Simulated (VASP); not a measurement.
# TaGe3 (I4/mmm) in VASP: single point with PBE

Aim: the single point of TaGe3 with PBE.

All numbers are computed with VASP 6.6.1; they aren't measurements. Logs are shortened: lines on timing, memory, paths and dates and some standing lists are left out, and cuts for length are marked.

### 1 The cell of the first run

The structure is tetragonal, space group I4/mmm (No. 139). Conventional cell: a = 3.902 Å, b = 3.902 Å, c = 9.206 Å, α = 90.00°, β = 90.00°, γ = 90.00°. Within 3.6 Å of Ta (site symmetry 4/mmm) lie 12 Ge at 2.76 to 3.02 Å. Within 3.6 Å of Ge (site symmetry 4/mmm) lie 4 Ta at 2.76 Å and 8 Ge at 3.02 Å. Ge (site symmetry -4m2) has 8 Ge at 2.76 to 3.02 Å and 4 Ta at 3.02 Å within 3.6 Å.

### 2 Single point, PBE

Contents of INCAR:

```
ALGO = Normal
EDIFF = 1E-6
ENCUT = 520
GGA = PE
ISIF = 2
ISMEAR = 0
LASPH = True
LCHARG = True
LELF = True
LREAL = False
LVHAR = True
LWAVE = False
NBANDS = 34
NELM = 80
PREC = Accurate
SIGMA = 0.1
```

Contents of KPOINTS:

```
k-points
0
Gamma
  16 16 16
```

Contents of POSCAR:

```
TaGe3
1.0
   -1.9510291255      1.9510291255      4.6031719381
    1.9510291255     -1.9510291255      4.6031719381
    1.9510291255      1.9510291255     -4.6031719381
Ta Ge
1 3
Direct
    0.0000000000      0.0000000000      0.0000000000
    0.5000000000      0.5000000000      0.0000000000
    0.2500000000      0.7500000000      0.5000000000
    0.7500000000      0.2500000000      0.5000000000
```

Potentials or basis: VASP PAW PBE potentials, release 64 (Ta_pv, Ge_d).

The run is started by

```sh
$ cat potpaw_PBE.64/Ta_pv/POTCAR potpaw_PBE.64/Ge_d/POTCAR > POTCAR
$ mpirun -np 1 vasp_std > vasp.out
```

OUTCAR:

```text
EDIFF = 1E-6
   ENCUT = 520
   GGA = PE
   ISIF = 2
   ISMEAR = 0
   LASPH = True
   LREAL = False
   NELM = 80
   PREC = Accurate

 ion  position               nearest neighbor table
   1  0.000  0.000  0.000-   2 2.76   2 2.76   2 2.76   2 2.76   4 3.02   3 3.02   4 3.02   3 3.02
                             4 3.02   4 3.02   3 3.02   3 3.02
   2  0.500  0.500  0.000-   1 2.76   1 2.76   1 2.76   1 2.76
   3  0.250  0.750  0.500-   4 2.76   4 2.76   4 2.76   4 2.76   1 3.02   1 3.02   1 3.02   1 3.02

   4  0.750  0.250  0.500-   3 2.76   3 2.76   3 2.76   3 2.76   1 3.02   1 3.02   1 3.02   1 3.02

  LATTYP: Found a body centered tetragonal cell.
 ALAT       =     3.9020582510
 C/A-ratio  =     2.3593558281

  Lattice vectors:

 A1 = (  -1.9510291255,   1.9510291255,   4.6031719381)
 A2 = (   1.9510291255,  -1.9510291255,   4.6031719381)
 A3 = (   1.9510291255,   1.9510291255,  -4.6031719381)

Analysis of symmetry for initial positions (statically):
=====================================================================
 Subroutine PRICEL returns:
 Original cell was already a primitive cell.

 Routine SETGRP: Setting up the symmetry group for a
 body centered tetragonal supercell.

 Subroutine GETGRP returns: Found 16 space group operations
 (whereof 16 operations were pure point group operations)
 out of a pool of 16 trial point group operations.

The static configuration has the point symmetry D_4h.

Analysis of symmetry for dynamics (positions and initial velocities):
=====================================================================
 Subroutine PRICEL returns:
 Original cell was already a primitive cell.

 Routine SETGRP: Setting up the symmetry group for a
 body centered tetragonal supercell.

 Subroutine GETGRP returns: Found 16 space group operations
 (whereof 16 operations were pure point group operations)
 out of a pool of 16 trial point group operations.

The dynamic configuration has the point symmetry D_4h.

 Subroutine INISYM returns: Found 16 space group operations
 (whereof 16 operations are pure point group operations),
 and found     1 'primitive' translations

----------------------------------------------------------------------------------------

                                     Primitive cell

  volume of cell :      70.0882

  direct lattice vectors                    reciprocal lattice vectors
    -1.951029126  1.951029126  4.603171938     0.000000000  0.256275006  0.108620753
     1.951029126 -1.951029126  4.603171938     0.256275006  0.000000000  0.108620753
     1.951029126  1.951029126 -4.603171938     0.256275006  0.256275006  0.000000000

  length of vectors
     5.366770089  5.366770089  5.366770089     0.278343935  0.278343935  0.362427589

  position of ions in fractional coordinates (direct lattice)
     0.000000000  0.000000000  0.000000000
     0.500000000  0.500000000  0.000000000
     0.250000000  0.750000000  0.500000000
     0.750000000  0.250000000  0.500000000

  ion indices of the primitive-cell ions
   primitive index   ion index
                 1           1
                 2           2
                 3           3
                 4           4

----------------------------------------------------------------------------------------

 KPOINTS: k-points

Automatic generation of k-mesh.
 Grid dimensions read from file:
 generate k-points for:   16   16   16

 Generating k-lattice:

  Cartesian coordinates                     Fractional coordinates (reciprocal lattice)
     0.000000000  0.016017188  0.006788797     0.062500000  0.000000000  0.000000000
     0.016017188  0.000000000  0.006788797     0.000000000  0.062500000  0.000000000
     0.016017188  0.016017188  0.000000000     0.000000000  0.000000000  0.062500000

  Length of vectors
     0.017396496  0.017396496  0.022651724

  Shift w.r.t. Gamma in fractional coordinates (k-lattice)
     0.000000000  0.000000000  0.000000000

 Subroutine IBZKPT returns following result:
 ===========================================

 Found    349 irreducible k-points:

 Following reciprocal coordinates:
            Coordinates               Weight
  0.000000  0.000000  0.000000      1.000000
  0.062500  0.000000  0.000000      8.000000
  0.125000  0.000000  0.000000      8.000000
  0.187500  0.000000 -0.000000      8.000000
  0.250000  0.000000  0.000000      8.000000
  0.312500  0.000000 -0.000000      8.000000
[... 16 lines left out ...]
 -0.125000  0.062500  0.000000     16.000000
 -0.062500  0.062500  0.000000      4.000000
 [... further k-points ...]
   k-points           NKPTS =    349   k-points in BZ     NKDIM =    349   number of bands    NBANDS=     34
   number of dos      NEDOS =    301   number of ions     NIONS =      4
   total plane-waves  NPLWV =  64000
   dimension x,y,z NGX =    40 NGY =   40 NGZ =   40
   dimension x,y,z NGXF=    80 NGYF=   80 NGZF=   80
   ions per type =               1   3
   NGX,Y,Z   is equivalent  to a cutoff of  12.39, 12.39, 12.39 a.u.
   NGXF,Y,Z  is equivalent  to a cutoff of  24.78, 24.78, 24.78 a.u.
 SYSTEM =  unknown system
   PREC   = accura    normal or accurate (medium, high low for compatibility)
   ISTART =      0    job   : 0-new  1-cont  2-samecut
   ICHARG =      2    charge: 1-file 2-atom 10-const
   ISPIN  =      1    spin polarized calculation?
   LNONCOLLINEAR =      F non collinear calculations
   LSORBIT =      F    spin-orbit coupling
   LASPH  =      T    aspherical Exc in radial PAW
   ENCUT  =  520.0 eV  38.22 Ry    6.18 a.u.   9.98  9.98  9.98*2*pi/ulx,y,z
   NELM   =     80;   NELMIN=  2; NELMDL= -5     # of ELM steps
   EDIFF  = 0.1E-05   stopping-criterion for ELM
   LREAL  =      F    real-space projection
   EDIFFG = 0.1E-04   stopping-criterion for IOM
   NSW    =      0    number of steps for IOM
   IBRION =     -1    ionic relax: 0-MD 1-quasi-New 2-CG
   NFREE  =      0    steps in history (QN), initial steepest desc. (CG)
   ISIF   =      2    stress and relaxation
   ISYM   =      2    0-nonsym 1-usesym 2-fastsym
   POTIM  = 0.5000    time-step for ionic-motion
   TEBEG  =    0.0;   TEEND  =   0.0 temperature during run
   PSTRESS=    0.0 pullay stress
   NELECT =      53.0000    total number of electrons
   NUPDOWN=      -1.0000    fix difference up-down
   EMIN   =  10.00;   EMAX   =-10.00  energy-range for DOS
   EFERMI =   0.00;   METHOD = LEGACY
   ISMEAR =     0;   SIGMA  =   0.10  broadening in eV -4-tet -1-fermi 0-gaus
   EFERMI_NEDOS =   21; number of points for ismear=-14 and -15
   IALGO  =     38    algorithm
   IMIX   =      4    mixing-type and parameters
     AMIX     =   0.40;   BMIX     =  1.00
     AMIX_MAG =   1.60;   BMIX_MAG =  1.00
  volume/ion in A,a.u.               =      17.52       118.24
  Fermi-wavevector in a.u.,A,eV,Ry     =   1.491484  2.818496 30.266488  2.224524
  Thomas-Fermi vector in A             =   2.604133
   LORBIT       =      0    0 simple, 1 ext, 2 COOP (PROOUT), +10 PAW based schemes
   GGA     = PE    functional components
   LHFCALC =     F    Hartree Fock is set to
   AEXX    =    0.0000 exact exchange contribution
   IVDW    =     0    specifies the selected vdW correction
   LEPSILON=     F    determine dielectric tensor
   LRPA    =     F    only Hartree local field effects (RPA)
 non-spin polarized calculation
 Gauss-broadening in eV      SIGMA  =   0.10
  energy-cutoff  :      520.00
  volume of cell :       70.09
 maximum number of plane-waves:      1914
   NGX = 19   NGY = 19   NGZ = 19

 number of electron      53.0000020 magnetization

 Free energy of the ion-electron system (eV)
  ---------------------------------------------------
  ext. energy  EPLUGINS =         0.00000000
  ---------------------------------------------------
  free energy    TOTEN  =       -24.35800565 eV

  energy without entropy =      -24.34237037  energy(sigma->0) =      -24.35018801

 E-fermi :   7.5996     XC(G=0): -11.9595

 val. band max:        7.5917293736   @ k =   0.5000   0.1875   0.0000
 cond. band min:       7.6005786982   @ k =  -0.3125  -0.3125   0.0625
 fundamental gap:      0.0088493247
 Fermi energy:         7.5995693021

 k-point     1 :       0.0000    0.0000    0.0000
  band No.  band energies     occupation
      1     -27.7521      2.00000
      2     -27.7521      2.00000
      3     -27.7153      2.00000
      4     -17.2997      2.00000
      5     -17.2263      2.00000
      6     -17.2078      2.00000
[... 26 lines left out ...]
     33      10.3522      0.00000
     34      13.6222      0.00000

 k-point     2 :       0.0625    0.0000    0.0000
  band No.  band energies     occupation
      1     -27.7536      2.00000
      2     -27.7521      2.00000
      3     -27.7152      2.00000
      4     -17.2972      2.00000
      5     -17.2252      2.00000
      6     -17.2066      2.00000
[... 26 lines left out ...]
     33      10.7891      0.00000
     34      13.1974      0.00000

 k-point     3 :       0.1250    0.0000    0.0000
  band No.  band energies     occupation
      1     -27.7577      2.00000
      2     -27.7520      2.00000
      3     -27.7150      2.00000
      4     -17.2898      2.00000
      5     -17.2221      2.00000
      6     -17.2031      2.00000
[... 26 lines left out ...]
     33      11.7025      0.00000
     34      12.8932      0.00000
[... 704 lines left out ...]
 k-point    23 :      -0.1250    0.0625    0.0000
  band No.  band energies     occupation
      1     -27.7577      2.00000
      2     -27.7534      2.00000
      3     -27.7148      2.00000
      4     -17.2879      2.00000
      5     -17.2199      2.00000
      6     -17.2027      2.00000
[... 26 lines left out ...]
     33      11.7832      0.00000
     34      12.4641      0.00000

 k-point    24 :      -0.0625    0.0625    0.0000
  band No.  band energies     occupation
      1     -27.7538      2.00000
      2     -27.7533      2.00000
      3     -27.7151      2.00000
      4     -17.2949      2.00000
      5     -17.2235      2.00000
      6     -17.2058      2.00000
[... 26 lines left out ...]
     33      10.9996      0.00000
     34      13.0263      0.00000

 [... further k-points ...]

------------------------ aborting loop because EDIFF is reached ----------------------------------------

  FORCE on cell =-STRESS in cart. coord.  units (eV):
  Direction    XX          YY          ZZ          XY          YZ          ZX
  --------------------------------------------------------------------------------------
  -------------------------------------------------------------------------------------
  Total        0.0508312      0.0508312      0.0365830      0.0000000      0.0000000      0.0000000
  in kB        1.1619747      1.1619747      0.8362672      0.0000000      0.0000000      0.0000000
  external PRESSURE =       1.0534055 kB  Pullay stress =       0.0000000 kB

 VOLUME and BASIS-vectors are now :
 -----------------------------------------------------------------------------
  energy-cutoff  :      520.00
  volume of cell :       70.09
      direct lattice vectors                 reciprocal lattice vectors
    -1.951029126  1.951029126  4.603171938     0.000000000  0.256275006  0.108620753
     1.951029126 -1.951029126  4.603171938     0.256275006  0.000000000  0.108620753
     1.951029126  1.951029126 -4.603171938     0.256275006  0.256275006  0.000000000

 POSITION                                       TOTAL-FORCE (eV/Angst)
 -----------------------------------------------------------------------------------
      0.00000      0.00000      0.00000        -0.000000      0.000000      0.000000
      0.00000      0.00000      4.60317        -0.000000      0.000000      0.000000
      1.95103     -0.00000      2.30159        -0.000000      0.000000      0.000000
     -0.00000      1.95103      2.30159         0.000000     -0.000000     -0.000000
 -----------------------------------------------------------------------------------
    total drift:                               -0.000000     -0.000000      0.000000

  FREE ENERGIE OF THE ION-ELECTRON SYSTEM (eV)
  ---------------------------------------------------
  free  energy   TOTEN  =       -24.3580056485 eV

  energy  without entropy=      -24.3423703744  energy(sigma->0) =      -24.35018801
```

Run time: 20 min. Hardware: 1 thread of AMD EPYC (Zen 4), shared host; peak memory 0.74 GiB.

What came out:

```yaml
Free_energy: -24.3580 eV
Pressure: 0.1 GPa
Band_gap_on_the_k_mesh: zero (an odd number of electrons rules out a gap without spin polarisation)
```

Caveat: spin-orbit coupling is left out, which moves the levels of the heavy elements; an odd number of electrons without spin polarisation forces a metal; a magnetic or distorted state may lie lower.
